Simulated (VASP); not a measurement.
The system is B.

```xyz
12
Lattice="2.4590 1.4197 4.1935 -2.4590 1.4197 4.1935 0.0000 -2.8394 4.1935" Properties=species:S:1:pos:R:3 pbc="T T T"
B    -1.5843    0.9147    2.8284
B     0.0000   -1.8294    2.8284
B     1.5843    0.9147    2.8284
B     1.5843   -0.9147    9.7521
B    -1.5843   -0.9147    9.7521
B     0.0000    1.8294    9.7521
B    -1.0097    0.5829    4.4974
B     0.0000   -1.1659    4.4974
B     1.0097    0.5829    4.4974
B     1.0097   -0.5829    8.0831
B    -1.0097   -0.5829    8.0831
B     0.0000    1.1659    8.0831
```

Base run:

- Program: VASP 6.6.1
- Functional: PBE
- Potentials or basis: VASP PAW PBE potentials, release 64 (B)
- Cutoff: 520 eV
- k mesh: 8 × 8 × 8
- Occupations: fermi-dirac, width 0.05 eV
- Spin: no spin polarisation

Its results: band gap on the k mesh 1.51 eV (least direct gap 1.90 eV); pressure -2.1 GPa; largest force 0.012 eV/Å.

Q: The run is repeated on the same cell with these changes: functional from PBE to r2SCAN; further incar settings from ALGO = Normal; EDIFF = 1e-06; NBANDS = 30 to ALGO = Normal; EDIFF = 1e-08; NBANDS = 30. What comes out?

A: Band gap on the k mesh 1.60 eV (least direct gap 2.02 eV); pressure -3.0 GPa; largest force 0.121 eV/Å.

Caveats: the cell stands under tension (at least some runs); the PAW data sets were made with another functional, which shifts forces and pressure a little (at least some runs).

A k mesh can miss the band edges.

Run times: of two timed runs behind this (inputs of 12 atoms), the shorter took 5 min of wall time and the longer 19 min, on one MPI rank of Intel Xeon Platinum 8259CL (Skylake/Cascade Lake). Of these: PBE single point, 5 min. Launch command: `mpirun -np 1 vasp_std > vasp.out`. The hosts were shared with other jobs.
